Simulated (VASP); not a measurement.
Here is a VASP 6.6.1 calculation.

Contents of POSCAR:

```
NaSnI3
1.0
    5.9534775637      0.0000000000      0.0000000000
    0.0000000000      6.2015391289      0.0000000000
    0.0000000000      0.0000000000      6.2015391289
Na Sn I
1 1 3
Direct
    0.0000000000      0.0000000000      0.0000000000
    0.5000000000      0.5000000000      0.5000000000
    0.5000000000      0.5000000000      0.0000000000
    0.5000000000      0.0000000000      0.5000000000
    0.0000000000      0.5000000000      0.5000000000
```

The input INCAR.step1:

```
SYSTEM = NaSnI3
PREC = Accurate
ENCUT = 520
ISMEAR = -1
SIGMA = 0.02
LREAL = .False.
LASPH = .True.
NELM = 100
NBANDS = 29
GGA = PE
ALGO = Normal
EDIFF = 1E-4
LWAVE = .True.
LCHARG = .False.
```

Contents of INCAR.step2:

```
SYSTEM = NaSnI3
PREC = Accurate
ENCUT = 520
EDIFF = 1E-6
ISMEAR = -1
SIGMA = 0.02
LREAL = .False.
LASPH = .True.
NELM = 100
ALGO = Normal
ISIF = 2
LWAVE = .False.
LCHARG = .False.
METAGGA = R2SCAN
LMIXTAU = .True.
NBANDS = 29
ISTART = 1
```

File KPOINTS:

```
Automatic mesh
0
Gamma
  4 4 4
  0 0 0
```

Potentials or basis: VASP PAW PBE potentials, release 64 (Na_pv, Sn_d, I).

The run is started by

```console
$ cat potpaw_PBE.64/Na_pv/POTCAR potpaw_PBE.64/Sn_d/POTCAR potpaw_PBE.64/I/POTCAR > POTCAR
$ cp INCAR.step1 INCAR
$ mpirun -np 1 vasp_std > vasp.out
$ cp INCAR.step2 INCAR
$ mpirun -np 1 vasp_std > vasp.out
```

Q: Estimate the band gap on the k mesh.

A: 0.07 eV.

Q: Predict the pressure.

A: 0.8 GPa.

Stress tensor (GPa, compression positive):
```
2.06 0.00 0.00
0.00 0.17 0.00
0.00 0.00 0.17
```

Caveat: the cell differs from its parent crystal (uniaxial x strain -4.0%); semilocal functionals underestimate gaps, and a narrow one can read as zero; the PAW data sets were made with another functional, which shifts forces and pressure a little; spin-orbit coupling is left out, which moves the levels of the heavy elements. A k mesh can miss the band edges.

Time and hardware: the r2SCAN single point behind this (5 atoms in its input) needed 7.7 min of wall time on one MPI rank of virtual AMD Turin. The host was shared, so the time is rough.
